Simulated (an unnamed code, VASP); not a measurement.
## MoS: VASP beside the unnamed code

Contents of INCAR:

```
SYSTEM = MoS
ALGO = Normal ; EDIFF = 1E-6
EDIFFG = -0.04 ; ENCUT = 600
GGA = PE ; IBRION = 2
ISIF = 3 ; ISMEAR = 0
ISPIN = 2 ; LASPH = .True.
LCHARG = .False. ; LMAXMIX = 4
LORBIT = 11 ; LREAL = .False.
LWAVE = .False. ; MAGMOM = 1 0
NELM = 150 ; NSW = 90
PREC = Accurate ; SIGMA = 0.1
```

The input KPOINTS:

```
k-points
0
Gamma
  6 6 6
  0 0 0
```

The input POSCAR:

```
MoS
1.0
    0.0000000000      2.6234515600      2.6234515600
    2.6234515600      0.0000000000      2.6234515600
    2.6234515600      2.6234515600      0.0000000000
Mo S
1 1
Direct
    0.5000000000      0.5000000000      0.5000000000
    0.0000000000      0.0000000000      0.0000000000
```

Input for the unnamed code:

```yaml
crystal:
  lattice:
    - [0.0, 2.62345156, 2.62345156]
    - [2.62345156, 0.0, 2.62345156]
    - [2.62345156, 2.62345156, 0.0]
  atoms:
    - { symbol: Mo, position: [0.5, 0.5, 0.5], spin: 1.0 }
    - { symbol: S, position: [0.0, 0.0, 0.0] }
basis:
  ecutwfc: 420
kpoints:
  mp_grid: { grid: [6, 6, 6] }
hamiltonian:
  xc: pbe
scf:
  occupations: { method: gaussian, width: 0.1 }
  lower_state_search: "off"
output:
  forces: true
  stress: true
  eigenvalues: true
  populations: true
magnetization:
  spin_polarized: true
relax:
  adjacent_minimum: "off"
  f_tol: 0.04
  max_steps: 70
  cell: { stress_tol: 0.4 }
```

Change from the starting cell: species swapped into the AgCl type (Fm-3m, No. 225).

Alike in both runs: task relaxation of cell and atoms; functional PBE; k mesh 6 × 6 × 6; occupations gaussian, width 0.1 eV; collinear spin.

|  | VASP | unnamed code |
| --- | --- | --- |
| version | VASP 6.6.1 | unnamed code |
| potentials or method | VASP PAW PBE potentials, release 64 (Mo_sv, S), cutoff 600 eV | scalar-relativistic, plane waves, PAW |
| valence electrons in the cell | 20 | 20 |

VASP gave:

| Quantity | Value |
| --- | --- |
| gap on the k mesh at the Fermi level, each at its own relaxed structure (eV) | none |
| net moment per atom (μB) | 0.00 |
| size of the moment on the site where the two differ most (μB) | 0.00 |
| relaxed volume (Å³/atom) | 15.26 |
| relaxed cell length with the largest relative difference (Å) | 3.508 |

Estimate the unnamed code's values.

gap on the k mesh at the Fermi level, each at its own relaxed structure (eV): none; net moment per atom (μB): 0.26; size of the moment on the site where the two differ most (μB): 0.39; relaxed volume (Å³/atom): 15.26; relaxed cell length with the largest relative difference (Å): 3.508.

The net moments are unlike, so the other rows may belong to different states. Site moments also hang on the region over which each program counts them. A gap of «none» marks a metal or a gap that the smearing closes.

Noted on VASP's run: the volume moved by over 15 %.

Run times:

|  | VASP | unnamed code |
| --- | --- | --- |
| wall time | not given | 16 s |
| run on | 1 core | 1 thread |
| processor | Intel Xeon 6975P-C (Granite Rapids) | Intel Xeon at 2.5 GHz (Skylake/Cascade Lake) |
| launch command | `mpirun -np 1 vasp_std > vasp.out` | `dft run input.yaml --threads 1 --pin off --max-ram 2560MiB --backend cpu --events-out ev --progress --plain --runs-dir out` |

Each run was timed once on a shared host, so it is rough. The unnamed code's time covers its whole relaxation, of 5 steps. The unnamed code was a development build. These times show the scale of the cost.
